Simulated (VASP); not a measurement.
# SnSe2 in VASP: settings compared

The runs below take SnSe2 through single point, with PBE, r2SCAN.

All numbers are computed with VASP 6.6.1; they aren't measurements. Logs are shortened: lines on timing, memory, paths and dates and some standing lists are left out, and cuts for length are marked.

### Step 1. The cell of the first run

The cell holds a slab with vacuum, 3 atoms: a = 3.760 Å, b = 3.760 Å, c = 30.532 Å, α = 90.00°, β = 90.00°, γ = 120.00°.

### Step 2. Single point, PBE

INCAR reads:

```
SYSTEM = SnSe2
ALGO     = Normal         ! electronic algorithm
DIPOL    = 0.5 0.5 0.295
EDIFF    = 1E-6           ! SCF threshold, eV
ENCUT    = 520            ! plane-wave cutoff, eV
GGA      = PE             ! functional
IDIPOL   = 3            
ISIF     = 2              ! what is computed and relaxed
ISMEAR   = -1             ! smearing method
LASPH    = .True.         ! aspherical terms in the spheres
LCHARG   = .True.         ! write CHGCAR
LDIPOL   = .True.       
LELF     = .True.         ! ELF
LREAL    = .False.        ! projectors in reciprocal space
LVACPOTAV= .True.       
LVHAR    = .True.       
LWAVE    = .False.        ! write WAVECAR
NBANDS   = 20             ! bands
NELM     = 60             ! most SCF steps
PREC     = Accurate       ! precision mode
SIGMA    = 0.02           ! smearing width, eV
```

KPOINTS reads:

```
k-points
0
Gamma
  12 12 1
  0 0 0
```

POSCAR reads:

```
SnSe2
1.0
    3.7599058593      0.0000000000      0.0000000000
   -1.8799529297      3.2561739900      0.0000000000
    0.0000000000      0.0000000000     30.5319178408
Sn Se
1 2
Direct
    0.3333333333      0.6666666667      0.2947734907
    0.6666666667      0.3333333333      0.3505996311
    0.6666666667      0.3333333333      0.2389473503
```

Potentials or basis: VASP PAW PBE potentials, release 64 (Sn_d, Se).

Command:

```
cat potpaw_PBE.64/Sn_d/POTCAR potpaw_PBE.64/Se/POTCAR > POTCAR
mpirun -np 1 vasp_std > vasp.out
```

OUTCAR:

```text
SYSTEM = SnSe2
   EDIFF = 1E-6
   ENCUT = 520
   GGA = PE
   ISIF = 2
   ISMEAR = -1
   LASPH = .True.
   LREAL = .False.
   NELM = 60
   PREC = Accurate

 ion  position               nearest neighbor table
   1  0.333  0.667  0.295-   2 2.76   3 2.76   2 2.76   3 2.76   2 2.76   3 2.76
   2  0.667  0.333  0.351-   1 2.76   1 2.76   1 2.76
   3  0.667  0.333  0.239-   1 2.76   1 2.76   1 2.76

  LATTYP: Found a hexagonal cell.
 ALAT       =     3.7599058593
 C/A-ratio  =     8.1203942288

  Lattice vectors:

 A1 = (   3.7599058593,   0.0000000000,   0.0000000000)
 A2 = (  -1.8799529297,   3.2561739900,   0.0000000000)
 A3 = (   0.0000000000,   0.0000000000,  30.5319178408)

Analysis of symmetry for initial positions (statically):
=====================================================================
 Subroutine PRICEL returns:
 Original cell was already a primitive cell.

 Routine SETGRP: Setting up the symmetry group for a
 hexagonal supercell.

 Subroutine GETGRP returns: Found 12 space group operations
 (whereof  6 operations were pure point group operations)
 out of a pool of 24 trial point group operations.

The static configuration has the point symmetry C_3v.
 The point group associated with its full space group is D_3h.

Analysis of symmetry for dynamics (positions and initial velocities):
=====================================================================
 Subroutine PRICEL returns:
 Original cell was already a primitive cell.

 Routine SETGRP: Setting up the symmetry group for a
 hexagonal supercell.

 Subroutine GETGRP returns: Found 12 space group operations
 (whereof  6 operations were pure point group operations)
 out of a pool of 24 trial point group operations.

The dynamic configuration has the point symmetry C_3v.
 The point group associated with its full space group is D_3h.

 Subroutine INISYM returns: Found 12 space group operations
 (whereof  6 operations are pure point group operations),
 and found     1 'primitive' translations

----------------------------------------------------------------------------------------

                                     Primitive cell

  volume of cell :     373.7995

  direct lattice vectors                    reciprocal lattice vectors
     3.759905859  0.000000000  0.000000000     0.265964106  0.153554448  0.000000000
    -1.879952930  3.256173990  0.000000000     0.000000000  0.307108896  0.000000000
     0.000000000  0.000000000 30.531917841     0.000000000  0.000000000  0.032752610

[... 82 lines left out ...]
   NSW    =      0    number of steps for IOM
   IBRION =     -1    ionic relax: 0-MD 1-quasi-New 2-CG
   NFREE  =      0    steps in history (QN), initial steepest desc. (CG)
   ISIF   =      2    stress and relaxation
   ISYM   =      2    0-nonsym 1-usesym 2-fastsym
   POTIM  = 0.5000    time-step for ionic-motion
   TEBEG  =    0.0;   TEEND  =   0.0 temperature during run
   PSTRESS=    0.0 pullay stress
   NELECT =      26.0000    total number of electrons
   NUPDOWN=      -1.0000    fix difference up-down
   EMIN   =  10.00;   EMAX   =-10.00  energy-range for DOS
   EFERMI =   0.00;   METHOD = LEGACY
   ISMEAR =    -1;   SIGMA  =   0.02  broadening in eV -4-tet -1-fermi 0-gaus
   EFERMI_NEDOS =   21; number of points for ismear=-14 and -15
   IALGO  =     38    algorithm
   IMIX   =      4    mixing-type and parameters
     AMIX     =   0.40;   BMIX     =  1.00
     AMIX_MAG =   1.60;   BMIX_MAG =  1.00
  volume/ion in A,a.u.               =     124.60       840.84
  Fermi-wavevector in a.u.,A,eV,Ry     =   0.673266  1.272287  6.167337  0.453287
  Thomas-Fermi vector in A             =   1.749634
   LORBIT       =      0    0 simple, 1 ext, 2 COOP (PROOUT), +10 PAW based schemes
   GGA     = PE    functional components
   LHFCALC =     F    Hartree Fock is set to
   AEXX    =    0.0000 exact exchange contribution
   IVDW    =     0    specifies the selected vdW correction
   LEPSILON=     F    determine dielectric tensor
   LRPA    =     F    only Hartree local field effects (RPA)
 non-spin polarized calculation
  energy-cutoff  :      520.00
  volume of cell :      373.80
 maximum number of plane-waves:     10121
 NGX is ok and might be reduce to    28
   NGX = 13   NGY = 13   NGZ =113

 dipolmoment           0.000000      0.000000     -0.000003 electrons x Angstroem

 number of electron      26.0000002 magnetization

 dipolmoment           0.000000      0.000000      0.000003 electrons x Angstroem

 Free energy of the ion-electron system (eV)
  ---------------------------------------------------
  ext. energy  EPLUGINS =         0.00000000
  ---------------------------------------------------
  free energy    TOTEN  =       -11.06141894 eV

  energy without entropy =      -11.06058206  energy(sigma->0) =      -11.06100050

 E-fermi :  -3.4778     XC(G=0):  -2.3675

 val. band max:       -3.5023126107   @ k =   0.0000   0.0000   0.0000
 cond. band min:      -3.4480020257   @ k =   0.5000  -0.0000   0.0000
 fundamental gap:      0.0543105850
 Fermi energy:        -3.4777885251

 k-point     1 :       0.0000    0.0000    0.0000
  band No.  band energies     occupation
      1     -25.3113      2.00000
      2     -25.3113      2.00000
      3     -25.2265      2.00000
      4     -25.2229      2.00000
      5     -25.2229      2.00000
      6     -17.4620      2.00000
[... 426 lines left out ...]
     19       4.7055      0.00000
     20       4.8062      0.00000

------------------------ aborting loop because EDIFF is reached ----------------------------------------

  FORCE on cell =-STRESS in cart. coord.  units (eV):
  Direction    XX          YY          ZZ          XY          YZ          ZX
  --------------------------------------------------------------------------------------
  -------------------------------------------------------------------------------------
  Total        0.8379499      0.8379499      1.0376562     -0.0000000      0.0000000      0.0000000
  in kB        3.5916166      3.5916166      4.4475967     -0.0000000      0.0000000      0.0000000
  external PRESSURE =       3.8769433 kB  Pullay stress =       0.0000000 kB

 VOLUME and BASIS-vectors are now :
 -----------------------------------------------------------------------------
  energy-cutoff  :      520.00
  volume of cell :      373.80
      direct lattice vectors                 reciprocal lattice vectors
     3.759905859  0.000000000  0.000000000     0.265964106  0.153554448  0.000000000
    -1.879952930  3.256173990  0.000000000     0.000000000  0.307108896  0.000000000
     0.000000000  0.000000000 30.531917841     0.000000000  0.000000000  0.032752610

 POSITION                                       TOTAL-FORCE (eV/Angst)
 -----------------------------------------------------------------------------------
     -0.00000      2.17078      9.00000         0.000000     -0.000000     -0.000000
      1.87995      1.08539     10.70448        -0.000000      0.000000      0.307560
      1.87995      1.08539      7.29552        -0.000000      0.000000     -0.307560
 -----------------------------------------------------------------------------------
    total drift:                                0.000000     -0.000000      0.000042

  FREE ENERGIE OF THE ION-ELECTRON SYSTEM (eV)
  ---------------------------------------------------
  free  energy   TOTEN  =       -11.0614189352 eV

  energy  without entropy=      -11.0605820628  energy(sigma->0) =      -11.06100050

 vacuum level on the upper side and lower side of the slab         2.117         2.117
```

stdout:

```text
POSCAR found type information on POSCAR SnSe
 POSCAR found :  2 types and       3 ions
 scaLAPACK will be used
 LDA part: xc-table for (Slater+PW92), standard interpolation
 POSCAR, INCAR and KPOINTS ok, starting setup
 FFT: planning ... GRIDC
 FFT: planning ... GRID_SOFT
 FFT: planning ... GRID
 WAVECAR not read
 entering main loop
 -----------------------------------------------------------------------------
|                                                                             |
|           W    W    AA    RRRRR   N    N  II  N    N   GGGG   !!!           |
|           W    W   A  A   R    R  NN   N  II  NN   N  G    G  !!!           |
|           W    W  A    A  R    R  N N  N  II  N N  N  G       !!!           |
|           W WW W  AAAAAA  RRRRR   N  N N  II  N  N N  G  GGG   !            |
|           WW  WW  A    A  R   R   N   NN  II  N   NN  G    G                |
|           W    W  A    A  R    R  N    N  II  N    N   GGGG   !!!           |
|                                                                             |
|     Did not find any points to average over, which means that no vacuum     |
|     field-free region was found. Please increase the size of  your cell     |
|     in the dimension of the dipole correction to obtain accurate            |
|     workfunction values.                                                    |
|                                                                             |
 -----------------------------------------------------------------------------
```

Run time: 6.7 min. Hardware: 1 thread of Intel Xeon Platinum 8259CL at 2.50GHz (Skylake/Cascade Lake), shared host; peak memory 0.53 GiB.

What came out:

| Item | Value |
| --- | --- |
| Free energy | -11.0614 eV |
| Largest force | 0.308 eV/Å |
| Band gap on the k mesh | 0.05 eV (least direct gap 0.55 eV) |

Forces in eV/Å, atoms in the order of the input:
```
Sn   0.000  0.000  0.000
Se   0.000  0.000  0.308
Se   0.000  0.000 -0.308
```

Caveat: semilocal functionals underestimate gaps, and a narrow one can read as zero; spin-orbit coupling is left out, which moves the levels of the heavy elements.

### Step 3. Single point, r2SCAN

POSCAR is that of step 2.

INCAR.step1 reads:

```
PREC     = Accurate       # precision mode
ENCUT    = 520            # plane-wave cutoff, eV
ISMEAR   = -1             # smearing method
SIGMA    = 0.02           # smearing width, eV
LREAL    = False          # projectors in reciprocal space
LASPH    = True           # aspherical terms in the spheres
NELM     = 60             # most SCF steps
LDIPOL   = True         
IDIPOL   = 3            
DIPOL    = 0.5 0.5 0.295
NBANDS   = 20             # bands
GGA      = PE             # functional
ALGO     = Normal         # electronic algorithm
EDIFF    = 1E-4           # SCF threshold, eV
LWAVE    = True           # write WAVECAR
LCHARG   = False          # write CHGCAR
```

INCAR.step2 reads:

```
PREC     = Accurate       # precision mode
ENCUT    = 520            # plane-wave cutoff, eV
EDIFF    = 1E-6           # SCF threshold, eV
ISMEAR   = -1             # smearing method
SIGMA    = 0.02           # smearing width, eV
LREAL    = False          # projectors in reciprocal space
LASPH    = True           # aspherical terms in the spheres
NELM     = 60             # most SCF steps
ALGO     = Normal         # electronic algorithm
ISIF     = 2              # what is computed and relaxed
LWAVE    = False          # write WAVECAR
LCHARG   = False          # write CHGCAR
LDIPOL   = True         
IDIPOL   = 3            
DIPOL    = 0.5 0.5 0.295
METAGGA  = R2SCAN         # meta-GGA
LMIXTAU  = True         
NBANDS   = 20             # bands
ISTART   = 1
```

KPOINTS reads:

```
regular mesh
0
Gamma
  12 12 1
```

Potentials or basis: VASP PAW PBE potentials, release 64 (Sn_d, Se).

Command:

```
cat potpaw_PBE.64/Sn_d/POTCAR potpaw_PBE.64/Se/POTCAR > POTCAR
cp INCAR.step1 INCAR
mpirun -np 1 vasp_std > vasp.out
cp INCAR.step2 INCAR
mpirun -np 1 vasp_std > vasp.out
```

OUTCAR:

```text
PREC = Accurate
   ENCUT = 520
   EDIFF = 1E-6
   ISMEAR = -1
   LREAL = False
   LASPH = True
   NELM = 60
   ISIF = 2
   METAGGA = R2SCAN
   ISTART = 1

 ion  position               nearest neighbor table
   1  0.333  0.667  0.295-   2 2.76   3 2.76   2 2.76   3 2.76   2 2.76   3 2.76
   2  0.667  0.333  0.351-   1 2.76   1 2.76   1 2.76
   3  0.667  0.333  0.239-   1 2.76   1 2.76   1 2.76

  LATTYP: Found a hexagonal cell.
 ALAT       =     3.7599058593
 C/A-ratio  =     8.1203942288

  Lattice vectors:

 A1 = (   3.7599058593,   0.0000000000,   0.0000000000)
 A2 = (  -1.8799529297,   3.2561739900,   0.0000000000)
 A3 = (   0.0000000000,   0.0000000000,  30.5319178408)

Analysis of symmetry for initial positions (statically):
=====================================================================
 Subroutine PRICEL returns:
 Original cell was already a primitive cell.

 Routine SETGRP: Setting up the symmetry group for a
 hexagonal supercell.

 Subroutine GETGRP returns: Found 12 space group operations
 (whereof  6 operations were pure point group operations)
 out of a pool of 24 trial point group operations.

The static configuration has the point symmetry C_3v.
 The point group associated with its full space group is D_3h.

Analysis of symmetry for dynamics (positions and initial velocities):
=====================================================================
 Subroutine PRICEL returns:
 Original cell was already a primitive cell.

 Routine SETGRP: Setting up the symmetry group for a
 hexagonal supercell.

 Subroutine GETGRP returns: Found 12 space group operations
 (whereof  6 operations were pure point group operations)
 out of a pool of 24 trial point group operations.

The dynamic configuration has the point symmetry C_3v.
 The point group associated with its full space group is D_3h.

 Subroutine INISYM returns: Found 12 space group operations
[... 115 lines left out ...]
  Fermi-wavevector in a.u.,A,eV,Ry     =   0.673266  1.272287  6.167337  0.453287
  Thomas-Fermi vector in A             =   1.749634
   LORBIT       =      0    0 simple, 1 ext, 2 COOP (PROOUT), +10 PAW based schemes
   METAGGA = R2SCAN    functional components
   LHFCALC =     F    Hartree Fock is set to
   AEXX    =    0.0000 exact exchange contribution
   IVDW    =     0    specifies the selected vdW correction
   LEPSILON=     F    determine dielectric tensor
   LRPA    =     F    only Hartree local field effects (RPA)
 non-spin polarized calculation
  energy-cutoff  :      520.00
  volume of cell :      373.80
 maximum number of plane-waves:     10121
 NGX is ok and might be reduce to    28
   NGX = 13   NGY = 13   NGZ =113

 dipolmoment           0.000000      0.000000      0.000001 electrons x Angstroem

 number of electron      26.0000002 magnetization

 dipolmoment           0.000000      0.000000     -0.000000 electrons x Angstroem

 Free energy of the ion-electron system (eV)
  ---------------------------------------------------
  ext. energy  EPLUGINS =         0.00000000
  ---------------------------------------------------
  free energy    TOTEN  =       -53.70111612 eV

  energy without entropy =      -53.70110848  energy(sigma->0) =      -53.70111230

 E-fermi :  -3.6525     XC(G=0):  -2.3299

 val. band max:       -3.7981375204   @ k =   0.0000   0.0000   0.0000
 cond. band min:      -3.5017200854   @ k =   0.5000  -0.0000   0.0000
 fundamental gap:      0.2964174350
 Fermi energy:        -3.6525076191

 k-point     1 :       0.0000    0.0000    0.0000
  band No.  band energies     occupation
      1     -26.2795      2.00000
      2     -26.2794      2.00000
      3     -26.1894      2.00000
      4     -26.1894      2.00000
      5     -26.1801      2.00000
      6     -18.2695      2.00000
[... 426 lines left out ...]
     19       5.1331      0.00000
     20       5.1703      0.00000

------------------------ aborting loop because EDIFF is reached ----------------------------------------

 vacuum level on the upper side and lower side of the slab       (xc-potential included)        -0.005        -0.004

  FORCE on cell =-STRESS in cart. coord.  units (eV):
  Direction    XX          YY          ZZ          XY          YZ          ZX
  --------------------------------------------------------------------------------------
  -------------------------------------------------------------------------------------
  Total        0.0194392      0.0194392      0.0291680     -0.0000000      0.0000000      0.0000000
  in kB        0.0833203      0.0833203      0.1250196     -0.0000000      0.0000000      0.0000000
  external PRESSURE =       0.0972201 kB  Pullay stress =       0.0000000 kB

 VOLUME and BASIS-vectors are now :
 -----------------------------------------------------------------------------
  energy-cutoff  :      520.00
  volume of cell :      373.80
      direct lattice vectors                 reciprocal lattice vectors
     3.759905859  0.000000000  0.000000000     0.265964106  0.153554448  0.000000000
    -1.879952930  3.256173990  0.000000000     0.000000000  0.307108896  0.000000000
     0.000000000  0.000000000 30.531917841     0.000000000  0.000000000  0.032752610

 POSITION                                       TOTAL-FORCE (eV/Angst)
 -----------------------------------------------------------------------------------
     -0.00000      2.17078      9.00000        -0.000000      0.000000      0.000000
      1.87995      1.08539     10.70448         0.000000     -0.000000      0.013408
      1.87995      1.08539      7.29552         0.000000     -0.000000     -0.013408
 -----------------------------------------------------------------------------------
    total drift:                                0.000005     -0.000003      0.000002

  FREE ENERGIE OF THE ION-ELECTRON SYSTEM (eV)
  ---------------------------------------------------
  free  energy   TOTEN  =       -53.7011161187 eV

  energy  without entropy=      -53.7011084841  energy(sigma->0) =      -53.70111230

 vacuum level on the upper side and lower side of the slab         2.118         2.119
```

Run time: 19 min. Hardware: 1 thread of Intel Xeon Platinum 8259CL at 2.50GHz (Skylake/Cascade Lake), shared host; peak memory 0.55 GiB.

What came out:

- Free energy: -53.7011 eV
- Largest force: 0.013 eV/Å
- Band gap on the k mesh: 0.30 eV (least direct gap 0.81 eV)

Forces in eV/Å, atoms in the order of the input:
```
Sn   0.000  0.000  0.000
Se   0.000  0.000  0.013
Se   0.000  0.000 -0.013
```

Caveat: semilocal functionals underestimate gaps, and a narrow one can read as zero; the PAW data sets were made with another functional, which shifts forces and pressure a little; spin-orbit coupling is left out, which moves the levels of the heavy elements.
